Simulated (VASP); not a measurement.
# Bi2Te2O (P1) in VASP: single point with PBE

Aim: the single point of Bi2Te2O with PBE.

Everything below comes from runs of VASP 6.6.1. Logs are shortened: lines on timing, memory, paths and dates and some standing lists are left out, and cuts for length are marked.

**1. The cell of the first run**

The typed cell holds 10 atoms: a = 6.400 Å, b = 6.420 Å, c = 9.129 Å, α = 91.39°, β = 110.78°, γ = 86.68°.

**2. Single point, PBE**

File INCAR:

```
SYSTEM = Bi2Te2O
  PREC = Accurate
  ENCUT = 520
  EDIFF = 1E-6
  ISMEAR = 0
  SIGMA = 0.1
  LREAL = .FALSE.
  LASPH = .TRUE.
  NELM = 100
  ALGO = Normal
  ISIF = 2
  LWAVE = .FALSE.
  LCHARG = .TRUE.
  GGA = PE
  LELF = .TRUE.
  LVHAR = .TRUE.
  NBANDS = 59
```

File KPOINTS:

```
regular mesh
0
G
  2 2 2
  0 0 0
```

File POSCAR:

```
Bi2Te2O
1.0
   -4.3915494135      4.6556509189      0.0139002664
    4.4069411250      4.6680407491      0.0138237061
    2.1975493346     -2.3538664666     -8.5420476140
Bi Te O
4 4 2
Direct
    0.1006231448      0.9884942490      0.2248555099
    0.6003386787      0.4884201977      0.2247192809
    0.3773390895      0.4895723036      0.7761697069
    0.8777188548      0.9895725971      0.7761165965
    0.3814279302      0.0676849180      0.6328852616
    0.8812811846      0.5677556970      0.6328751346
    0.7473556703      0.0670286504      0.3667530281
    0.2474172768      0.5670131355      0.3668231975
   -0.1061530684     -0.1129583903     -0.0005858038
    0.3926512387      0.3874166420     -0.0006119123
```

Potentials or basis: VASP PAW PBE potentials, release 64 (Bi_d, Te, O).

Launch:

```bash
> cat potpaw_PBE.64/Bi_d/POTCAR potpaw_PBE.64/Te/POTCAR potpaw_PBE.64/O/POTCAR > POTCAR
> mpirun -np 1 vasp_std > vasp.out
```

OUTCAR:

```text
SYSTEM = Bi2Te2O
   PREC = Accurate
   ENCUT = 520
   EDIFF = 1E-6
   ISMEAR = 0
   LREAL = .FALSE.
   LASPH = .TRUE.
   NELM = 100
   ISIF = 2
   GGA = PE

 ion  position               nearest neighbor table
   1  0.101  0.988  0.225-   9 2.12   8 2.98   7 2.99   5 3.55   4 3.83
   2  0.600  0.488  0.225-  10 2.12   7 2.98   8 2.99   6 3.55   3 3.83
   3  0.377  0.490  0.776-  10 2.12   5 2.98   6 2.99   8 3.57   2 3.83
   4  0.878  0.990  0.776-   9 2.12   6 2.98   5 2.99   7 3.57   1 3.83
   5  0.381  0.068  0.633-   3 2.98   4 2.99   1 3.55
   6  0.881  0.568  0.633-   4 2.98   3 2.99   2 3.55
   7  0.747  0.067  0.367-   2 2.98   1 2.99   4 3.57
   8  0.247  0.567  0.367-   1 2.98   2 2.99   3 3.57
   9  0.894  0.887  0.999-   4 2.12   1 2.12
  10  0.393  0.387  0.999-   3 2.12   2 2.12

  LATTYP: Found a triclinic cell.
 ALAT       =    15.6159031845
 B/A-ratio  =     0.5634319807
 C/A-ratio  =     1.2487173234
 COS(alpha) =     0.0012767484
 COS(beta)  =     0.6974161470
 COS(gamma) =     0.7055437242

  Lattice vectors:

 A1 = ( -11.0078823289,  -7.0342970459,  -8.5557947598)
 A2 = (  -8.7984905385,  -0.0123898302,   0.0000765603)
 A3 = (  -0.0118424558,  -9.3757736823, -17.0979189341)

Analysis of symmetry for initial positions (statically):
=====================================================================
 Subroutine PRICEL returns:
 Original cell was already a primitive cell.

 Routine SETGRP: Setting up the symmetry group for a
 triclinic supercell.

 Subroutine GETGRP returns: Found  1 space group operations
 (whereof  1 operations were pure point group operations)
 out of a pool of  2 trial point group operations.

The static configuration has the point symmetry C_1 .

Analysis of symmetry for dynamics (positions and initial velocities):
=====================================================================
 Subroutine PRICEL returns:
 Original cell was already a primitive cell.

 Routine SETGRP: Setting up the symmetry group for a
 triclinic supercell.

 Subroutine GETGRP returns: Found  1 space group operations
 (whereof  1 operations were pure point group operations)
 out of a pool of  2 trial point group operations.

The dynamic configuration has the point symmetry C_1 .

 Subroutine INISYM returns: Found  1 space group operations
 (whereof  1 operations are pure point group operations),
 and found     1 'primitive' translations

----------------------------------------------------------------------------------------

                                     Primitive cell

  volume of cell :     350.0819

  direct lattice vectors                    reciprocal lattice vectors
    -4.391549413  4.655650919  0.013900266    -0.113807915  0.107616769 -0.058933646
     4.406941125  4.668040749  0.013823706     0.113505087  0.107067179 -0.000303067
     2.197549335 -2.353866467 -8.542047614    -0.000001510  0.000348390 -0.117164341

  length of vectors
     6.400076949  6.419651518  9.128882071     0.167352279  0.156034860  0.117164859

  position of ions in fractional coordinates (direct lattice)
     0.100623145  0.988494249  0.224855510
     0.600338679  0.488420198  0.224719281
     0.377339089  0.489572304  0.776169707
     0.877718855  0.989572597  0.776116597
     0.381427930  0.067684918  0.632885262
     0.881281185  0.567755697  0.632875135
     0.747355670  0.067028650  0.366753028
     0.247417277  0.567013135  0.366823197
     0.893846932  0.887041610  0.999414196
     0.392651239  0.387416642  0.999388088

  ion indices of the primitive-cell ions
   primitive index   ion index
                 1           1
                 2           2
                 3           3
                 4           4
                 5           5
                 6           6
                 7           7
                 8           8
                 9           9
                10          10

----------------------------------------------------------------------------------------

 KPOINTS: regular mesh

Automatic generation of k-mesh.
 Grid dimensions read from file:
 generate k-points for:    2    2    2

 Generating k-lattice:

  Cartesian coordinates                     Fractional coordinates (reciprocal lattice)
    -0.056903958  0.053808385 -0.029466823     0.500000000 -0.000000000  0.000000000
     0.056752543  0.053533589 -0.000151534     0.000000000  0.500000000 -0.000000000
    -0.000000755  0.000174195 -0.058582171     0.000000000  0.000000000  0.500000000

  Length of vectors
     0.083676139  0.078017430  0.058582430

  Shift w.r.t. Gamma in fractional coordinates (k-lattice)
     0.000000000  0.000000000  0.000000000

 Subroutine IBZKPT returns following result:
 ===========================================

 Found      8 irreducible k-points:

 Following reciprocal coordinates:
            Coordinates               Weight
  0.000000  0.000000  0.000000      1.000000
  0.500000 -0.000000  0.000000      1.000000
  0.000000  0.500000  0.000000      1.000000
  0.500000  0.500000  0.000000      1.000000
  0.000000 -0.000000  0.500000      1.000000
  0.500000  0.000000  0.500000      1.000000
  0.000000  0.500000  0.500000      1.000000
  0.500000  0.500000  0.500000      1.000000
   k-points           NKPTS =      8   k-points in BZ     NKDIM =      8   number of bands    NBANDS=     59
   number of dos      NEDOS =    301   number of ions     NIONS =     10
   total plane-waves  NPLWV = 161280
   dimension x,y,z NGX =    48 NGY =   48 NGZ =   70
   dimension x,y,z NGXF=    96 NGYF=   96 NGZF=  140
   ions per type =               4   4   2
   NGX,Y,Z   is equivalent  to a cutoff of  12.47, 12.43, 12.75 a.u.
   NGXF,Y,Z  is equivalent  to a cutoff of  24.94, 24.86, 25.50 a.u.
 SYSTEM =  Bi2Te2O
   PREC   = accura    normal or accurate (medium, high low for compatibility)
   ISTART =      0    job   : 0-new  1-cont  2-samecut
   ICHARG =      2    charge: 1-file 2-atom 10-const
   ISPIN  =      1    spin polarized calculation?
   LNONCOLLINEAR =      F non collinear calculations
   LSORBIT =      F    spin-orbit coupling
   LASPH  =      T    aspherical Exc in radial PAW
   ENCUT  =  520.0 eV  38.22 Ry    6.18 a.u.  11.90 11.94 16.97*2*pi/ulx,y,z
   NELM   =    100;   NELMIN=  2; NELMDL= -5     # of ELM steps
   EDIFF  = 0.1E-05   stopping-criterion for ELM
   LREAL  =      F    real-space projection
   EDIFFG = 0.1E-04   stopping-criterion for IOM
   NSW    =      0    number of steps for IOM
   IBRION =     -1    ionic relax: 0-MD 1-quasi-New 2-CG
   NFREE  =      0    steps in history (QN), initial steepest desc. (CG)
   ISIF   =      2    stress and relaxation
   ISYM   =      2    0-nonsym 1-usesym 2-fastsym
   POTIM  = 0.5000    time-step for ionic-motion
   TEBEG  =    0.0;   TEEND  =   0.0 temperature during run
   PSTRESS=    0.0 pullay stress
   NELECT =      96.0000    total number of electrons
   NUPDOWN=      -1.0000    fix difference up-down
   EMIN   =  10.00;   EMAX   =-10.00  energy-range for DOS
   EFERMI =   0.00;   METHOD = LEGACY
   ISMEAR =     0;   SIGMA  =   0.10  broadening in eV -4-tet -1-fermi 0-gaus
   EFERMI_NEDOS =   21; number of points for ismear=-14 and -15
   IALGO  =     38    algorithm
   IMIX   =      4    mixing-type and parameters
     AMIX     =   0.40;   BMIX     =  1.00
     AMIX_MAG =   1.60;   BMIX_MAG =  1.00
  volume/ion in A,a.u.               =      35.01       236.25
  Fermi-wavevector in a.u.,A,eV,Ry     =   1.063593  2.009899 15.391312  1.131230
  Thomas-Fermi vector in A             =   2.199083
   LORBIT       =      0    0 simple, 1 ext, 2 COOP (PROOUT), +10 PAW based schemes
   GGA     = PE    functional components
   LHFCALC =     F    Hartree Fock is set to
   AEXX    =    0.0000 exact exchange contribution
   IVDW    =     0    specifies the selected vdW correction
   LEPSILON=     F    determine dielectric tensor
   LRPA    =     F    only Hartree local field effects (RPA)
 non-spin polarized calculation
 Gauss-broadening in eV      SIGMA  =   0.10
  energy-cutoff  :      520.00
  volume of cell :      350.08
 maximum number of plane-waves:      9450
 NGX is ok and might be reduce to    48
   NGX = 23   NGY = 23   NGZ = 33

 number of electron      96.0000010 magnetization

 Free energy of the ion-electron system (eV)
  ---------------------------------------------------
  ext. energy  EPLUGINS =         0.00000000
  ---------------------------------------------------
  free energy    TOTEN  =       -41.45677657 eV

  energy without entropy =      -41.45677657  energy(sigma->0) =      -41.45677657

 E-fermi :   4.4351     XC(G=0):  -8.3622

 val. band max:        3.9751880501   @ k =   0.0000  -0.0000   0.5000
 cond. band min:       4.8907067577   @ k =   0.0000  -0.0000   0.5000
 fundamental gap:      0.9155187077
 Fermi energy:         4.4350603731

 k-point     1 :       0.0000    0.0000    0.0000
  band No.  band energies     occupation
      1     -19.2974      2.00000
      2     -19.2942      2.00000
      3     -19.1384      2.00000
      4     -19.1349      2.00000
      5     -19.1283      2.00000
      6     -19.1249      2.00000
[... 51 lines left out ...]
     58       7.1139      0.00000
     59       7.1620      0.00000

 k-point     2 :       0.5000   -0.0000    0.0000
  band No.  band energies     occupation
      1     -19.2960      2.00000
      2     -19.2958      2.00000
      3     -19.1336      2.00000
      4     -19.1331      2.00000
      5     -19.1301      2.00000
      6     -19.1300      2.00000
[... 361 lines left out ...]
     58       6.8731      0.00000
     59       8.6744      0.00000

 k-point     8 :       0.5000    0.5000    0.5000
  band No.  band energies     occupation
      1     -19.2986      2.00000
      2     -19.2932      2.00000
      3     -19.1368      2.00000
      4     -19.1331      2.00000
      5     -19.1295      2.00000
      6     -19.1260      2.00000
[... 51 lines left out ...]
     58       6.7550      0.00000
     59       8.1656      0.00000

------------------------ aborting loop because EDIFF is reached ----------------------------------------

  FORCE on cell =-STRESS in cart. coord.  units (eV):
  Direction    XX          YY          ZZ          XY          YZ          ZX
  --------------------------------------------------------------------------------------
  -------------------------------------------------------------------------------------
  Total       -0.2011622      0.1829092      0.2998668      0.0348205     -0.0161120     -0.0004338
  in kB       -0.9206349      0.8370983      1.3723641      0.1593587     -0.0737380     -0.0019854
  external PRESSURE =       0.4296092 kB  Pullay stress =       0.0000000 kB

 VOLUME and BASIS-vectors are now :
 -----------------------------------------------------------------------------
  energy-cutoff  :      520.00
  volume of cell :      350.08
      direct lattice vectors                 reciprocal lattice vectors
    -4.391549413  4.655650919  0.013900266    -0.113807915  0.107616769 -0.058933646
     4.406941125  4.668040749  0.013823706     0.113505087  0.107067179 -0.000303067
     2.197549335 -2.353866467 -8.542047614    -0.000001510  0.000348390 -0.117164341

 POSITION                                       TOTAL-FORCE (eV/Angst)
 -----------------------------------------------------------------------------------
      4.40848      4.55352     -1.90566        -0.002064      0.043087     -0.021235
      0.00985      4.54597     -1.90447         0.000296      0.043679     -0.022193
      2.20608      2.21510     -6.61807        -0.002292      0.041529      0.025477
      2.21200      6.87884     -6.60374         0.000740      0.039817      0.023869
      0.01402      0.60202     -5.39990         0.002655     -0.027996      0.014844
      0.02265      5.26354     -5.38595         0.000892     -0.029457      0.019017
     -2.18070      2.92903     -3.12151        -0.000286     -0.030702     -0.016454
      2.21836      2.93528     -3.12214         0.000424     -0.030135     -0.017935
      2.18003      5.94970     -8.51236         0.001715     -0.024913     -0.002397
      2.17918      1.28410     -8.52601        -0.002080     -0.024908     -0.002992
 -----------------------------------------------------------------------------------
    total drift:                                0.001491      0.002614      0.000698

  FREE ENERGIE OF THE ION-ELECTRON SYSTEM (eV)
  ---------------------------------------------------
  free  energy   TOTEN  =       -41.4567765654 eV

  energy  without entropy=      -41.4567765654  energy(sigma->0) =      -41.45677657
```

Run time: 3.1 min. Hardware: 1 thread of Intel Xeon Platinum 8488C (Sapphire Rapids), shared host; peak memory 0.47 GiB.

Results:

```
Free energy            : -41.4568 eV
Pressure               : 0.0 GPa
Largest force          : 0.049 eV/Å
Band gap on the k mesh : 0.92 eV
```

Forces on the atoms (eV/Å):
```
Bi  -0.002  0.043 -0.021
Bi   0.000  0.044 -0.022
Bi  -0.002  0.042  0.025
Bi   0.001  0.040  0.024
Te   0.003 -0.028  0.015
Te   0.001 -0.029  0.019
Te   0.000 -0.031 -0.016
Te   0.000 -0.030 -0.018
O    0.002 -0.025 -0.002
O   -0.002 -0.025 -0.003
```

Caveat: the k points lie up to 0.52 Å⁻¹ apart; spin-orbit coupling is left out, which moves the levels of the heavy elements. A k mesh can miss the band edges.
